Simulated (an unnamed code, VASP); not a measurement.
## Ti2C: VASP beside the unnamed code

POSCAR

```
Ti2C
1.0
    1.4620308914      0.8441039287      5.0618992869
   -1.4620308914      0.8441039287      5.0618992869
    0.0000000000     -1.6882078575      5.0618992869
Ti C
2 1
Direct
    0.2452135240      0.2452135240      0.2452135240
    0.7547864760      0.7547864760      0.7547864760
    0.5000000000      0.5000000000      0.5000000000
```

File INCAR.step1:

```
PREC = Accurate ; ENCUT = 520
ISMEAR = 0 ; SIGMA = 0.15
LREAL = F ; LASPH = T
NELM = 100 ; NBANDS = 21
GGA = PE ; ALGO = Normal
EDIFF = 1E-4 ; LWAVE = T
LCHARG = F
```

The input INCAR.step2:

```
PREC = Accurate ; ENCUT = 520
EDIFF = 1E-6 ; ISMEAR = 0
SIGMA = 0.15 ; LREAL = F
LASPH = T ; NELM = 100
ALGO = Normal ; ISIF = 2
LWAVE = F ; LCHARG = F
METAGGA = R2SCAN ; LMIXTAU = T
NBANDS = 21 ; ISTART = 1
```

KPOINTS

```
regular mesh
0
Gamma
  18 18 18
```

Input for the unnamed code:

```yaml
crystal:
  lattice:
    - [1.4620308914, 0.8441039287, 5.0618992869]
    - [-1.4620308914, 0.8441039287, 5.0618992869]
    - [0.0, -1.6882078575, 5.0618992869]
  atoms:
    - { symbol: Ti, position: [0.245213524, 0.245213524, 0.245213524] }
    - { symbol: Ti, position: [0.754786476, 0.754786476, 0.754786476] }
    - { symbol: C, position: [0.5, 0.5, 0.5] }
basis:
  ecutwfc: 500
kpoints:
  mp_grid: { grid: [18, 18, 18] }
hamiltonian:
  xc: r2scan
scf:
  occupations: { method: gaussian, width: 0.15 }
output:
  forces: true
  stress: true
  eigenvalues: true
```

Change from the starting cell: strain -0.050 along x and y, +0.050 along z, atoms carried along.

Alike in both runs: task single point; functional r2SCAN; k mesh 18 × 18 × 18; occupations gaussian, width 0.15 eV; no spin polarisation.

```csv
,VASP,unnamed code
version,VASP 6.6.1,unnamed code
potentials or method,"VASP PAW PBE potentials, release 64 (Ti_sv, C)","scalar-relativistic, plane waves, PAW"
plane-wave cutoff (eV),520,500
valence electrons in the cell,28,28
```

VASP gave:

```
gap on the k mesh at the Fermi level (eV)                     : none
pressure (GPa)                                                : 13.2
traceless stress, the component that is largest in VASP (GPa) : -17.02
rms of the force components (eV/Å)                            : 0.098
```

Task: Which values does the unnamed code return?

Result: gap on the k mesh at the Fermi level (eV): none; pressure (GPa): 12.4; traceless stress, the component that is largest in VASP (GPa): -17.02; rms of the force components (eV/Å): 0.054.

VASP's potentials were made for PBE, not for r2SCAN. Atom by atom the forces differ by 0.043 eV/Å (rms over components). A gap of «none» marks a metal or a gap that the smearing closes.

Run times:

- unnamed code: 22 s of wall time on 2 threads of an Arm Neoverse V1, started by `dft run input.yaml --threads 2 --pin off --max-ram 5120MiB --backend cpu --events-out ev --progress --plain --runs-dir out`.

Each run was timed once on a host shared with other jobs, which can slow it. A time includes anything else that the run computed. The unnamed code was a development build. These times show the scale of the cost.
